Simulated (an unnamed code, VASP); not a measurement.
**Two plane-wave programs on YMn3**

The input INCAR:

```
PREC = Accurate
ENCUT = 520
EDIFF = 1E-6
ISMEAR = 0
SIGMA = 0.1
LREAL = F
LASPH = T
NELM = 150
ALGO = Normal
ISIF = 2
LWAVE = F
LCHARG = T
ISPIN = 2
MAGMOM = 0.5 0.5 0.5 0
LORBIT = 11
LMAXMIX = 4
GGA = PE
LELF = T
LVHAR = T
NBANDS = 37
```

Contents of KPOINTS:

```
Automatic mesh
0
Gamma
  10 10 10
```

File POSCAR:

```
YMn3
1.0
    4.1008586498      0.0000000000      0.0000000000
    0.0000000000      4.1008586498      0.0000000000
    0.0000000000      0.0000000000      4.1008586498
Mn Y
3 1
Direct
    0.0000000000      0.5000000000      0.5000000000
    0.5000000000      0.0000000000      0.5000000000
    0.5000000000      0.5000000000      0.0000000000
    0.0000000000      0.0000000000      0.0000000000
```

Input for the unnamed code:

```yaml
crystal:
  lattice:
    - [4.1008586498, 0.0, 0.0]
    - [0.0, 4.1008586498, 0.0]
    - [0.0, 0.0, 4.1008586498]
  atoms:
    - { symbol: Mn, position: [0.0, 0.5, 0.5], spin: 0.5 }
    - { symbol: Mn, position: [0.5, 0.0, 0.5], spin: 0.5 }
    - { symbol: Mn, position: [0.5, 0.5, 0.0], spin: 0.5 }
    - { symbol: "Y", position: [0.0, 0.0, 0.0] }
basis:
  ecutwfc: 420
kpoints:
  mp_grid: { grid: [10, 10, 10] }
hamiltonian:
  xc: pbe
scf:
  occupations: { method: gaussian, width: 0.1 }
  lower_state_search: "off"
output:
  forces: true
  stress: true
  eigenvalues: true
  populations: true
magnetization:
  spin_polarized: true
```

Alike in both runs: task single point; functional PBE; k mesh 10 × 10 × 10; occupations gaussian, width 0.1 eV; collinear spin.

|  | VASP | unnamed code |
| --- | --- | --- |
| version | VASP 6.6.1 | unnamed code |
| potentials or method | VASP PAW PBE potentials, release 64 (Mn_pv, Y_sv) | scalar-relativistic, plane waves, PAW |
| plane-wave cutoff (eV) | 520 | 420 |
| valence electrons in the cell | 50 | 56 |

VASP gave:

| Property | Result |
| --- | --- |
| gap on the k mesh at the Fermi level (eV) | none |
| pressure (GPa) | -0.1 |
| net moment per atom (μB) | 2.42 |
| size of the moment on the site where the two differ most (μB) | 0.24 |

What did the unnamed code give for the same quantities?

gap on the k mesh at the Fermi level (eV): none; pressure (GPa): 0.0; net moment per atom (μB): 2.42; size of the moment on the site where the two differ most (μB): 0.17.

Site moments also hang on the region over which each program counts them. A gap of «none» marks a metal or a gap that the smearing closes. With one functional, cell and mesh, what is left measures potentials, basis and numerics. VASP's potentials hold 50 valence electrons a cell and the unnamed code's 56, so a difference there can come from the potentials and not from the codes.

How long it took:

|  | unnamed code | VASP |
| --- | --- | --- |
| wall time | 31 s | not given |
| run on | 1 thread | 1 core |
| processor | Arm Neoverse V2 | Intel Xeon 6975P-C (Granite Rapids) |
| launch command | `dft run input.yaml --threads 1 --pin off --max-ram 2560MiB --backend cpu --events-out ev --progress --plain --runs-dir out` | `mpirun -np 1 vasp_std > vasp.out` |

Each run was timed once on a host shared with other jobs, which can slow it. A time includes anything else that the run computed. The unnamed code was a development build. These times show the scale of the cost.
